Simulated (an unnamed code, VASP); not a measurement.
## One calculation of Bi2Se3, two programs

```xyz
5
Lattice="2.1983 1.2692 10.6949 -2.1983 1.2692 10.6949 0.0000 -2.5384 10.6949" Properties=species:S:1:pos:R:3 pbc="T T T"
Bi    0.0000    0.0000   12.6925
Bi    0.0000    0.0000   19.3921
Se    0.0000    0.0000    0.0000
Se    0.0000    0.0000    7.0917
Se    0.0000    0.0000   24.9930
```

Change from the starting cell: strain +0.050 along x and y, +0.025 along z, atoms carried along.

Alike in both runs: task single point; functional PBE; k mesh 6 × 6 × 6; occupations gaussian, width 0.05 eV; no spin polarisation.

|  | VASP | unnamed code |
| --- | --- | --- |
| version | VASP 6.6.1 | unnamed code |
| potentials or method | VASP PAW PBE potentials, release 64 (Bi_d, Se) | scalar-relativistic, plane waves, PAW |
| plane-wave cutoff (eV) | 520 | 420 |
| valence electrons in the cell | 48 | 78 |

The unnamed code gave:

```
gap on the k mesh at the Fermi level (eV)                     : 0.59
least direct gap on the mesh (eV)                             : 0.60
pressure (GPa)                                                : -4.9
traceless stress, the component that is largest in VASP (GPa) : 0.75
rms of the force components (eV/Å)                            : 0.293
```

Problem. What did VASP give for the same quantities?

Solution. gap on the k mesh at the Fermi level (eV): 0.59; least direct gap on the mesh (eV): 0.60; pressure (GPa): -4.9; traceless stress, the component that is largest in VASP (GPa): 0.75; rms of the force components (eV/Å): 0.290.

Atom by atom the forces differ by 0.003 eV/Å (rms over components). With one functional, cell and mesh, what is left measures potentials, basis and numerics. VASP's potentials hold 48 valence electrons a cell and the unnamed code's 78, so a difference there can come from the potentials and not from the codes.

Spin-orbit coupling is off throughout.

Cost of the runs:

|  | VASP | unnamed code |
| --- | --- | --- |
| wall time | not given | 5 s |
| run on | 1 core | 2 threads |
| processor | Intel Xeon 6975P-C (Granite Rapids) | Intel Xeon 6975P-C (Granite Rapids) |
| launch command | `mpirun -np 1 vasp_std > vasp.out` | `dft run input.yaml --threads 2 --pin off --max-ram 5120MiB --backend cpu --events-out ev --progress --plain --runs-dir out` |

Each time is that of a single run on a shared host, so it is rough. A run may also have computed things that aren't shown. The unnamed code was a development build. These times show the scale of the cost.
